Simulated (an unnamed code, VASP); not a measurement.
## One calculation of W, two programs

```
W
1.0
    -1.59282    1.59282    1.59282
     1.59282   -1.59282    1.59282
     1.59282    1.59282   -1.59282
W
1
Direct
  0.00000 0.00000 0.00000
```

Alike in both runs: task single point; functional HSE06; k mesh 8 × 8 × 8; occupations fermi-dirac, width 0.05 eV; no spin polarisation.

|  | VASP | unnamed code |
| --- | --- | --- |
| version | VASP 6.6.1 | unnamed code |
| potentials or method | VASP PAW PBE potentials, release 64 (W_sv) | unnamed-code PAW |
| plane-wave cutoff (eV) | 520 | 420 |
| valence electrons in the cell | 14 | 14 |

```csv
,VASP,unnamed code,unnamed code less VASP
gap on the k mesh at the Fermi level (eV),none,none,-
pressure (GPa),-7.4,-7.0,+0.43
```

A gap of «none» marks a metal or a gap that the smearing closes. The functional is the same, so the differences come from potentials, cutoffs and numerics.

Spin-orbit coupling is off throughout.

How long it took:

|  | VASP | unnamed code |
| --- | --- | --- |
| wall time | not given | 12 s |
| run on | 1 core | 2 threads |
| processor | Intel Xeon Platinum 8259CL (Skylake/Cascade Lake) | AMD EPYC 7R13 (Zen 3) |
| GPUs | none | 1 NVIDIA H100 GPU |
| launch command | `mpirun -np 1 vasp_std > vasp.out` | not recorded |

Each time is that of a single run on a shared host, so it is rough. A time includes anything else that the run computed. The unnamed code was a development build. These times show the scale of the cost.
